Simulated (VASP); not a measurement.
Crystal: Pt2Cl.

```
Pt Cl
1.0
     2.55083    0.00000    0.00000
     0.00000    3.76737    0.00000
     0.00000    0.00000    6.10990
Pt Cl
2 1
Direct
  0.00000 0.00000 0.00000
  0.00000 0.00000 0.50000
  0.50000 0.50000 0.50000
```

The cell was generated, and may not be a known phase.

```yaml
Program: VASP 6.6.1
Task: relaxation of cell and atoms
Functional: PBE
Potentials_or_basis: VASP PAW PBE potentials, release 64 (Pt, Cl)
Cutoff: 500 eV
k_mesh: 8 × 5 × 3
Occupations: gaussian, width 0.2 eV
Spin: no spin polarisation
```

At the start: pressure 20.8 GPa; volume 19.57 Å³/atom.

Problem. Where does the relaxation end?

Solution. Over 11 steps the energy falls by 497.8 meV/atom and the volume is 20.93 Å³/atom (+6.9 %); space group Pmmm (No. 47, to 0.1 Å) before and after.

The path:
```csv
step,energy change (eV),largest force (eV/Å),pressure (GPa),volume (Å³)
1,0.0000,0.0000,20.77,58.72
2,-0.4441,0.0000,-12.73,81.17
3,-1.1004,0.0000,-6.05,69.00
4,-1.1022,0.0000,-5.57,68.61
5,-1.1023,0.0000,-5.20,68.33
6,-1.4316,0.0000,-1.67,63.50
7,-1.4734,0.0000,1.09,61.70
8,-1.4739,0.0000,1.57,61.44
9,-1.4890,0.0000,0.05,62.60
10,-1.4895,0.0000,-0.31,62.92
11,-1.4935,0.0000,0.07,62.79
```

Final structure:
```cif
data_structure
_symmetry_space_group_name_H-M 'P 1'
_symmetry_Int_Tables_number 1
_cell_length_a 2.7517
_cell_length_b 4.3518
_cell_length_c 5.2436
_cell_angle_alpha 90.000
_cell_angle_beta 90.000
_cell_angle_gamma 90.000
_cell_volume 62.79
loop_
_atom_site_label
_atom_site_type_symbol
_atom_site_fract_x
_atom_site_fract_y
_atom_site_fract_z
_atom_site_occupancy
Pt1 Pt 0.00000 0.00000 0.00000 1
Pt2 Pt 0.00000 0.00000 0.50000 1
Cl1 Cl 0.50000 0.50000 0.50000 1
```

Caveat: a cell axis changed by over 15 % at a fixed basis, so the end point is rough.

Time and hardware: the PBE cell relaxation behind this (3 atoms in its input) took 3.7 min of wall time on one MPI rank of Intel Xeon (Emerald Rapids). Launch command: `mpirun -np 1 vasp_std > vasp.out`. The host was shared with other jobs, which can slow a run.
